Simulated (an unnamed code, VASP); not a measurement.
**KBr: VASP beside the unnamed code**

```xyz
2
Lattice="0.0000 3.3000 3.3000 3.3000 0.0000 3.3000 3.3000 3.3000 0.0000" Properties=species:S:1:pos:R:3 pbc="T T T"
Br    3.3000    3.3000    3.3000
K     0.0000    0.0000    0.0000
```

Alike in both runs: task relaxation of cell and atoms; functional RPBE; dispersion D3(BJ); k mesh 7 × 7 × 7; occupations fermi-dirac, width 0.05 eV; no spin polarisation.

```csv
,VASP,unnamed code
version,VASP 6.6.1,unnamed code
potentials or method,"VASP PAW PBE potentials, release 64 (Br, K_sv)",unnamed-code PAW
plane-wave cutoff (eV),600,420
valence electrons in the cell,16,16
```

The unnamed code gave:

```
relaxed volume (Å³/atom)                                                      : 27.23
relaxed length of the cell vector where the two differ most in proportion (Å) : 4.255
```

Q: Which values does VASP return?

A: Relaxed volume (Å³/atom): 27.40; relaxed length of the cell vector where the two differ most in proportion (Å): 4.263.

VASP's potentials were made for PBE, not for RPBE.

Noted on VASP's run: the volume moved by over 15 %. Noted on the unnamed code's run: the volume moved by over 15 %; odd divisions of the mesh miss points on the zone boundary, where band edges often lie, so the gap on the mesh can be too wide; the plane-wave basis is chosen anew once the cell has moved, so the energies of steps on either side of that aren't comparable.

Cost of the runs:

|  | VASP | unnamed code |
| --- | --- | --- |
| wall time | not given | 3.5 s |
| run on | 1 core | 2 threads |
| processor | Intel Xeon 6975P-C (Granite Rapids) | Arm Neoverse V1 |
| launch command | `mpirun -np 1 vasp_std > vasp.out` | `dft run input.yaml --threads 2 --pin off --max-ram 5632MiB --backend cpu --events-out ev --progress --plain --runs-dir out` |

Each run was timed once on a shared host, so it is rough. The unnamed code's time covers its whole relaxation, of 6 steps. The unnamed code was a development build. These times show the scale of the cost.
